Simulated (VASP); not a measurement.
# Zn2O: single point with PBE

Zn2O:

```
Zn O
1.0
     3.19364    0.00000    0.00000
    -1.59682    2.76578    0.00000
     0.00000    0.00000    9.42643
Zn O
4 2
Direct
  0.33333 0.66667 0.27165
  0.66667 0.33333 0.56973
  0.00000 0.00000 0.98370
  0.33333 0.66667 0.79236
  0.00000 0.00000 0.19181
  0.33333 0.66667 0.47976
```

| Quantity | Value |
| --- | --- |
| Program | VASP 6.6.1 |
| Task | single point |
| Functional | PBE |
| Potentials or basis | VASP PAW PBE potentials, release 64 (Zn, O) |
| Cutoff | 600 eV |
| k mesh | 6 × 6 × 2 |
| Occupations | gaussian, width 0.1 eV |
| Spin | no spin polarisation |
| Dipole correction | no |
| Further INCAR settings | ALGO = Normal; EDIFF = 1e-06; NBANDS = 39 |

The pressure is 0.6 GPa, the largest force is 0.054 eV/Å and the band gap on the k mesh is zero (bands 30 and 31 overlap by 0.14 eV).

Forces in eV/Å, atoms in the order of the input:
```
Zn   0.000  0.000  0.034
Zn   0.000  0.000  0.046
Zn   0.000  0.000 -0.054
Zn   0.000  0.000 -0.005
O    0.000  0.000 -0.023
O    0.000  0.000  0.002
```

Stress tensor (GPa, compression positive):
```
0.73 0.00 0.00
0.00 0.73 0.00
0.00 0.00 0.46
```

Levels at points of the mesh, in eV from the Fermi level:
```
           k point  band 26  band 27  band 28  band 29  band 30  band 31  band 32  band 33  band 34  band 35
(0.00, 0.00, 0.00)    -1.88    -1.88    -1.45    -1.45    -1.03     0.19     3.94     4.74     9.19    10.59
(0.50, 0.00, 0.00)    -3.32    -2.98    -2.20    -2.01    -1.80     0.89     2.12     5.07     5.59     6.06
(0.00, 0.00, 0.50)    -2.47    -1.87    -1.87    -1.46    -1.46     1.68     2.32     6.04     7.81    10.61
(0.50, 0.00, 0.50)    -3.17    -2.97    -2.22    -2.11    -2.06     1.19     2.25     4.71     5.17     6.32
```

Wall time 92 s on 1 thread of Intel Xeon 8481C, with other jobs on the host, peak memory 0.25 GiB.

Caveat: the k points lie up to 0.38 Å⁻¹ apart; semilocal functionals underestimate gaps, and a narrow one can read as zero.
